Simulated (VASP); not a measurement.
Wanted: the native input for a VASP 6.6.1 run.

```yaml
Task: relaxation of cell and atoms
Functional: PBE
Potentials_or_basis: VASP PAW PBE potentials, release 64 (Ti_sv, O)
Cutoff: 600 eV
k_mesh: 10 × 10 × 10
Occupations: gaussian, width 0.02 eV
Spin: no spin polarisation
Dipole_correction: no
Further_INCAR_settings: ALGO = Normal; EDIFF = 1e-06; IBRION = 2; EDIFFG = -0.005; NSW = 100; ISIF = 3
```

The structure of TiO2 lies in POSCAR:

```
TiO2
1.0
   -1.8912698400      1.8912698400      4.8075107900
    1.8912698400     -1.8912698400      4.8075107900
    1.8912698400      1.8912698400     -4.8075107900
Ti O
2 4
Direct
    0.0000000000      0.0000000000      0.0000000000
    0.7500000000      0.2500000000      0.5000000000
    0.9571521200      0.4571521200      0.5000000000
    0.2071521200      0.2071521200      0.0000000000
    0.5428478800      0.0428478800      0.5000000000
    0.7928478800      0.7928478800      0.0000000000
```

One way to write it, as run:

INCAR

```
ALGO = Normal ; EDIFF = 1E-6
EDIFFG = -0.005 ; ENCUT = 600
GGA = PE ; IBRION = 2
ISIF = 3 ; ISMEAR = 0
LASPH = True ; LCHARG = False
LREAL = False ; LWAVE = False
NELM = 60 ; NSW = 100
PREC = Accurate ; SIGMA = 0.02
```

KPOINTS

```
k-points
0
Gamma
  10 10 10
```

Potentials or basis: VASP PAW PBE potentials, release 64 (Ti_sv, O).

Launch:

```console
$ cat potpaw_PBE.64/Ti_sv/POTCAR potpaw_PBE.64/O/POTCAR > POTCAR
$ mpirun -np 1 vasp_std > vasp.out
```

Results of the run:

```json
{
 "Relaxed volume": "11.69 Å³/atom",
 "Relaxed cell": "a = 5.549 Å, b = 5.549 Å, c = 5.549 Å, α = 139.93°, β = 139.93°, γ = 57.96°",
 "Space group after relaxing (to 0.1 Å)": "I4_1/amd (No. 141)",
 "Energy gained by relaxing": "2.6 meV/atom",
 "Ionic steps": "16",
 "Pressure after relaxing": "0.0 GPa",
 "Band gap on the k mesh": "2.11 eV (least direct gap 2.40 eV)"
}
```

It took 53 min on 1 thread of Intel(R) Xeon(R) Platinum 8488C (Sapphire Rapids) (shared host), peak memory 0.47 GiB.
